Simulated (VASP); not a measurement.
# SbPbSe2 (P-6m2) in VASP: single point with PBEsol

Aim: the single point of SbPbSe2 with PBEsol.

Program: VASP 6.6.1. These are calculated values, not measurements. Logs are shortened: lines on timing, memory, paths and dates and some standing lists are left out, and cuts for length are marked.

## Step 1: The cell of the first run

The structure is hexagonal, space group P-6m2 (No. 187). The conventional cell has a = 3.762 Å, b = 3.762 Å, c = 9.465 Å, α = 90.00°, β = 90.00°, γ = 120.00°. Within 3.8 Å of Sb (site symmetry -6m2) lie 6 Se at 2.83 Å and 6 Sb at 3.76 Å. Pb (site symmetry -6m2) has 2 Se at 2.91 Å and 6 Pb at 3.76 Å within 3.8 Å. Se (site symmetry 3m) has 3 Sb at 2.83 Å and 1 Pb at 2.91 Å and 7 Se at 3.64 to 3.76 Å within 3.8 Å.

## Step 2: Single point, PBEsol

The input, INCAR:

```
SYSTEM = SbPbSe2
PREC = Accurate
ENCUT = 520
EDIFF = 1E-6
ISMEAR = 0
SIGMA = 0.1
LREAL = .FALSE.
LASPH = .TRUE.
NELM = 100
ALGO = Fast
ISIF = 2
LWAVE = .FALSE.
LCHARG = .FALSE.
GGA = PS
NBANDS = 24
```

The input, KPOINTS:

```
regular mesh
0
G
  15 15 6
  0 0 0
```

The input, POSCAR:

```
SbPbSe2
1.0
    3.7620978542      0.0000000000      0.0000000000
   -1.8810489271      3.2580723133      0.0000000000
    0.0000000000      0.0000000000      9.4654333131
Sb Pb Se
1 1 2
Direct
    0.0000000000      0.0000000000      0.5000000000
    0.6666666667      0.3333333333      0.0000000000
    0.6666666667      0.3333333333      0.3077507322
    0.6666666667      0.3333333333      0.6922492678
```

Potentials or basis: VASP PAW PBE potentials, release 64 (Sb, Pb_d, Se).

Started as:

```sh
cat potpaw_PBE.64/Sb/POTCAR potpaw_PBE.64/Pb_d/POTCAR potpaw_PBE.64/Se/POTCAR > POTCAR
mpirun -np 1 vasp_std > vasp.out
```

OUTCAR:

```text
SYSTEM = SbPbSe2
   PREC = Accurate
   ENCUT = 520
   EDIFF = 1E-6
   ISMEAR = 0
   LREAL = .FALSE.
   LASPH = .TRUE.
   NELM = 100
   ISIF = 2
   GGA = PS

 ion  position               nearest neighbor table
   1  0.000  0.000  0.500-   3 2.83   4 2.83   3 2.83   4 2.83   3 2.83   4 2.83
   2  0.667  0.333  0.000-   3 2.91   4 2.91
   3  0.667  0.333  0.308-   1 2.83   1 2.83   1 2.83   2 2.91
   4  0.667  0.333  0.692-   1 2.83   1 2.83   1 2.83   2 2.91

  LATTYP: Found a hexagonal cell.
 ALAT       =     3.7620978542
 C/A-ratio  =     2.5159987007

  Lattice vectors:

 A1 = (   3.7620978542,   0.0000000000,   0.0000000000)
 A2 = (  -1.8810489271,   3.2580723133,   0.0000000000)
 A3 = (   0.0000000000,   0.0000000000,   9.4654333131)

Analysis of symmetry for initial positions (statically):
=====================================================================
 Subroutine PRICEL returns:
 Original cell was already a primitive cell.

 Routine SETGRP: Setting up the symmetry group for a
 hexagonal supercell.

 Subroutine GETGRP returns: Found 12 space group operations
 (whereof 12 operations were pure point group operations)
 out of a pool of 24 trial point group operations.

The static configuration has the point symmetry D_3h.

Analysis of symmetry for dynamics (positions and initial velocities):
=====================================================================
 Subroutine PRICEL returns:
 Original cell was already a primitive cell.

 Routine SETGRP: Setting up the symmetry group for a
 hexagonal supercell.

 Subroutine GETGRP returns: Found 12 space group operations
 (whereof 12 operations were pure point group operations)
 out of a pool of 24 trial point group operations.

The dynamic configuration has the point symmetry D_3h.

 Subroutine INISYM returns: Found 12 space group operations
 (whereof 12 operations are pure point group operations),
 and found     1 'primitive' translations

----------------------------------------------------------------------------------------

                                     Primitive cell

  volume of cell :     116.0196

  direct lattice vectors                    reciprocal lattice vectors
     3.762097854  0.000000000  0.000000000     0.265809141  0.153464979  0.000000000
    -1.881048927  3.258072313  0.000000000     0.000000000  0.306929959  0.000000000
     0.000000000  0.000000000  9.465433313     0.000000000  0.000000000  0.105647567

  length of vectors
     3.762097854  3.762097854  9.465433313     0.306929959  0.306929959  0.105647567

  position of ions in fractional coordinates (direct lattice)
     0.000000000  0.000000000  0.500000000
     0.666666667  0.333333333  0.000000000
     0.666666667  0.333333333  0.307750732
     0.666666667  0.333333333  0.692249268

  ion indices of the primitive-cell ions
   primitive index   ion index
                 1           1
                 2           2
                 3           3
                 4           4

----------------------------------------------------------------------------------------

 KPOINTS: regular mesh

Automatic generation of k-mesh.
 Grid dimensions read from file:
 generate k-points for:   15   15    6

 Generating k-lattice:

  Cartesian coordinates                     Fractional coordinates (reciprocal lattice)
     0.017720609  0.010230999  0.000000000     0.066666667  0.000000000  0.000000000
     0.000000000  0.020461997  0.000000000     0.000000000  0.066666667  0.000000000
     0.000000000  0.000000000  0.017607928     0.000000000  0.000000000  0.166666667

  Length of vectors
     0.020461997  0.020461997  0.017607928

  Shift w.r.t. Gamma in fractional coordinates (k-lattice)
     0.000000000  0.000000000  0.000000000

 Subroutine IBZKPT returns following result:
 ===========================================

 Found    108 irreducible k-points:

 Following reciprocal coordinates:
            Coordinates               Weight
  0.000000  0.000000  0.000000      1.000000
  0.066667  0.000000  0.000000      6.000000
  0.133333  0.000000  0.000000      6.000000
  0.200000  0.000000  0.000000      6.000000
  0.266667  0.000000  0.000000      6.000000
  0.333333  0.000000  0.000000      6.000000
[... 16 lines left out ...]
  0.333333  0.200000  0.000000     12.000000
  0.400000  0.200000  0.000000      6.000000
 [... further k-points ...]
   k-points           NKPTS =    108   k-points in BZ     NKDIM =    108   number of bands    NBANDS=     24
   number of dos      NEDOS =    301   number of ions     NIONS =      4
   total plane-waves  NPLWV =  54880
   dimension x,y,z NGX =    28 NGY =   28 NGZ =   70
   dimension x,y,z NGXF=    56 NGYF=   56 NGZF=  140
   ions per type =               1   1   2
   NGX,Y,Z   is equivalent  to a cutoff of  12.37, 12.37, 12.29 a.u.
   NGXF,Y,Z  is equivalent  to a cutoff of  24.75, 24.75, 24.59 a.u.
 SYSTEM =  SbPbSe2
   PREC   = accura    normal or accurate (medium, high low for compatibility)
   ISTART =      0    job   : 0-new  1-cont  2-samecut
   ICHARG =      2    charge: 1-file 2-atom 10-const
   ISPIN  =      1    spin polarized calculation?
   LNONCOLLINEAR =      F non collinear calculations
   LSORBIT =      F    spin-orbit coupling
   LASPH  =      T    aspherical Exc in radial PAW
   ENCUT  =  520.0 eV  38.22 Ry    6.18 a.u.   7.00  7.00 17.60*2*pi/ulx,y,z
   NELM   =    100;   NELMIN=  2; NELMDL= -5     # of ELM steps
   EDIFF  = 0.1E-05   stopping-criterion for ELM
   LREAL  =      F    real-space projection
   EDIFFG = 0.1E-04   stopping-criterion for IOM
   NSW    =      0    number of steps for IOM
   IBRION =     -1    ionic relax: 0-MD 1-quasi-New 2-CG
   NFREE  =      0    steps in history (QN), initial steepest desc. (CG)
   ISIF   =      2    stress and relaxation
   ISYM   =      2    0-nonsym 1-usesym 2-fastsym
   POTIM  = 0.5000    time-step for ionic-motion
   TEBEG  =    0.0;   TEEND  =   0.0 temperature during run
   PSTRESS=    0.0 pullay stress
   NELECT =      31.0000    total number of electrons
   NUPDOWN=      -1.0000    fix difference up-down
   EMIN   =  10.00;   EMAX   =-10.00  energy-range for DOS
   EFERMI =   0.00;   METHOD = LEGACY
   ISMEAR =     0;   SIGMA  =   0.10  broadening in eV -4-tet -1-fermi 0-gaus
   EFERMI_NEDOS =   21; number of points for ismear=-14 and -15
   IALGO  =     68    algorithm
   IMIX   =      4    mixing-type and parameters
     AMIX     =   0.40;   BMIX     =  1.00
     AMIX_MAG =   1.60;   BMIX_MAG =  1.00
  volume/ion in A,a.u.               =      29.00       195.73
  Fermi-wavevector in a.u.,A,eV,Ry     =   1.054431  1.992586 15.127303  1.111825
  Thomas-Fermi vector in A             =   2.189591
   LORBIT       =      0    0 simple, 1 ext, 2 COOP (PROOUT), +10 PAW based schemes
   GGA     = PS    functional components
   LHFCALC =     F    Hartree Fock is set to
   AEXX    =    0.0000 exact exchange contribution
   IVDW    =     0    specifies the selected vdW correction
   LEPSILON=     F    determine dielectric tensor
   LRPA    =     F    only Hartree local field effects (RPA)
 non-spin polarized calculation
 RMM-DIIS sequential band-by-band and
 Gauss-broadening in eV      SIGMA  =   0.10
  energy-cutoff  :      520.00
  volume of cell :      116.02
 maximum number of plane-waves:      3159
 NGX is ok and might be reduce to    28
   NGX = 13   NGY = 13   NGZ = 35

 number of electron      31.0000002 magnetization

 Free energy of the ion-electron system (eV)
  ---------------------------------------------------
  ext. energy  EPLUGINS =         0.00000000
  ---------------------------------------------------
  free energy    TOTEN  =       -16.50041369 eV

  energy without entropy =      -16.49381312  energy(sigma->0) =      -16.49711341

 E-fermi :   4.7840     XC(G=0):  -9.4896

 val. band max:        4.7810886646   @ k =   0.3333   0.0000   0.1667
 cond. band min:       4.7942749154   @ k =   0.2667   0.2000   0.1667
 fundamental gap:      0.0131862508
 Fermi energy:         4.7840144776

 k-point     1 :       0.0000    0.0000    0.0000
  band No.  band energies     occupation
      1     -12.1218      2.00000
      2     -12.0365      2.00000
      3     -12.0365      2.00000
      4     -11.9617      2.00000
      5     -11.9617      2.00000
      6      -9.6701      2.00000
[... 16 lines left out ...]
     23      11.9443      0.00000
     24      12.9515      0.00000

 k-point     2 :       0.0667    0.0000    0.0000
  band No.  band energies     occupation
      1     -12.1185      2.00000
      2     -12.0371      2.00000
      3     -12.0311      2.00000
      4     -11.9644      2.00000
      5     -11.9623      2.00000
      6      -9.6247      2.00000
[... 16 lines left out ...]
     23      12.1613      0.00000
     24      12.4502      0.00000

 k-point     3 :       0.1333    0.0000    0.0000
  band No.  band energies     occupation
      1     -12.1102      2.00000
      2     -12.0382      2.00000
      3     -12.0159      2.00000
      4     -11.9719      2.00000
      5     -11.9641      2.00000
      6      -9.4908      2.00000
[... 16 lines left out ...]
     23      11.8998      0.00000
     24      12.0035      0.00000
[... 514 lines left out ...]
 k-point    23 :       0.3333    0.2000    0.0000
  band No.  band energies     occupation
      1     -12.0611      2.00000
      2     -12.0138      2.00000
      3     -12.0070      2.00000
      4     -11.9878      2.00000
      5     -11.9377      2.00000
      6      -8.1121      2.00000
[... 16 lines left out ...]
     23      11.4415      0.00000
     24      11.7626      0.00000

 k-point    24 :       0.4000    0.2000    0.0000
  band No.  band energies     occupation
      1     -12.0611      2.00000
      2     -12.0150      2.00000
      3     -12.0002      2.00000
      4     -11.9893      2.00000
      5     -11.9383      2.00000
      6      -8.0266      2.00000
[... 16 lines left out ...]
     23      11.4702      0.00000
     24      11.6885      0.00000

 [... further k-points ...]

------------------------ aborting loop because EDIFF is reached ----------------------------------------

  FORCE on cell =-STRESS in cart. coord.  units (eV):
  Direction    XX          YY          ZZ          XY          YZ          ZX
  --------------------------------------------------------------------------------------
  -------------------------------------------------------------------------------------
  Total       -0.0058483     -0.0058483      0.0419187     -0.0000000     -0.0000000      0.0000000
  in kB       -0.0807625     -0.0807625      0.5788785     -0.0000000     -0.0000000      0.0000000
  external PRESSURE =       0.1391178 kB  Pullay stress =       0.0000000 kB

 VOLUME and BASIS-vectors are now :
 -----------------------------------------------------------------------------
  energy-cutoff  :      520.00
  volume of cell :      116.02
      direct lattice vectors                 reciprocal lattice vectors
     3.762097854  0.000000000  0.000000000     0.265809141  0.153464979  0.000000000
    -1.881048927  3.258072313  0.000000000     0.000000000  0.306929959  0.000000000
     0.000000000  0.000000000  9.465433313     0.000000000  0.000000000  0.105647567

 POSITION                                       TOTAL-FORCE (eV/Angst)
 -----------------------------------------------------------------------------------
      0.00000      0.00000      4.73272        -0.000000      0.000000      0.000000
      1.88105      1.08602      0.00000        -0.000000      0.000000      0.000000
      1.88105      1.08602      2.91299         0.000000      0.000000     -0.009391
      1.88105      1.08602      6.55244         0.000000     -0.000000      0.009391
 -----------------------------------------------------------------------------------
    total drift:                               -0.000000      0.000000      0.000000

  FREE ENERGIE OF THE ION-ELECTRON SYSTEM (eV)
  ---------------------------------------------------
  free  energy   TOTEN  =       -16.5004136870 eV

  energy  without entropy=      -16.4938131235  energy(sigma->0) =      -16.49711341
```

It took 3.6 min on 1 thread of Intel Xeon Platinum 8259CL at 2.50GHz (Skylake/Cascade Lake), shared host; peak memory 0.45 GiB.

Results:

```
Free energy            : -16.5004 eV
Pressure               : 0.0 GPa
Largest force          : 0.009 eV/Å
Band gap on the k mesh : zero (an odd number of electrons rules out a gap without spin polarisation)
```

Forces in eV/Å, atoms in the order of the input:
```
Sb   0.000  0.000  0.000
Pb   0.000  0.000  0.000
Se   0.000  0.000 -0.009
Se   0.000  0.000  0.009
```

Caveat: the PAW data sets were made with another functional, which shifts forces and pressure a little; spin-orbit coupling is left out, which moves the levels of the heavy elements.
